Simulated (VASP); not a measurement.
Here is a VASP 6.6.1 calculation.

The input POSCAR:

```
SiGe
1.0
    7.8128746117      0.0000000001      0.0000000000
   -3.9064373059      6.7661478903      0.0000000000
    0.0000000000      0.0000000000      6.4478110316
Ge Si
8 8
Direct
    0.1719764905      0.3308069874      0.0040187282
    0.3360031255      0.1728173872      0.4926913932
    0.1472144522      0.8283051288     -0.0056464124
    0.3483549045      0.6786273481      0.5110970194
    0.6492246036      0.3391810284     -0.0096245066
    0.8355086915      0.1742310424      0.5199372289
    0.6787529110      0.8393306047      0.0080856898
    0.8453321799      0.6467128817      0.4961583062
    0.1682754848      0.3546011762      0.3694611998
    0.3126301983      0.1764568288      0.8514537683
    0.1853670648      0.8204149673      0.3570597818
    0.3297833372      0.6581820368      0.8696918958
    0.6401794560      0.3134768903      0.3687977188
    0.8474373522      0.1687007169      0.9027288442
    0.6590560372      0.8307434438      0.3763709867
    0.8252878885      0.6515306895      0.8662452998
```

The input INCAR.step1:

```
SYSTEM = SiGe
ALGO = Normal
EDIFF = 1E-4
ENCUT = 520
GGA = PE
ISMEAR = -1
LASPH = .TRUE.
LCHARG = .FALSE.
LREAL = Auto
LWAVE = .TRUE.
NBANDS = 86
NELM = 100
PREC = Accurate
SIGMA = 0.146
```

Contents of INCAR.step2:

```
SYSTEM = SiGe
ALGO = Normal
EDIFF = 1E-6
ENCUT = 520
ISIF = 2
ISMEAR = -1
ISTART = 1
LASPH = .TRUE.
LCHARG = .FALSE.
LMIXTAU = .TRUE.
LREAL = Auto
LWAVE = .FALSE.
METAGGA = R2SCAN
NBANDS = 86
NELM = 100
PREC = Accurate
SIGMA = 0.146
```

KPOINTS

```
k-points
0
G
  3 3 2
  0 0 0
```

Potentials or basis: VASP PAW PBE potentials, release 64 (Ge_d, Si).

Command:

```sh
$ cat potpaw_PBE.64/Ge_d/POTCAR potpaw_PBE.64/Si/POTCAR > POTCAR
$ cp INCAR.step1 INCAR
$ mpirun -np 1 vasp_std > vasp.out
$ cp INCAR.step2 INCAR
$ mpirun -np 1 vasp_std > vasp.out
```

(1) Estimate the largest force.

(2) Predict the pressure.

Results:

(1) 2.858 eV/Å.

(2) 1.1 GPa.

Caveat: the k points lie up to 0.49 Å⁻¹ apart; the atoms stand as in a frame of molecular dynamics; the structure was generated, so it needn't be the stable form of SiGe; the PAW data sets were made with another functional, which shifts forces and pressure a little.

The r2SCAN single point behind this (16 atoms in its input) took 10 min on one MPI rank of Intel Xeon 6975P-C (Granite Rapids). The host was shared, so the time is rough.
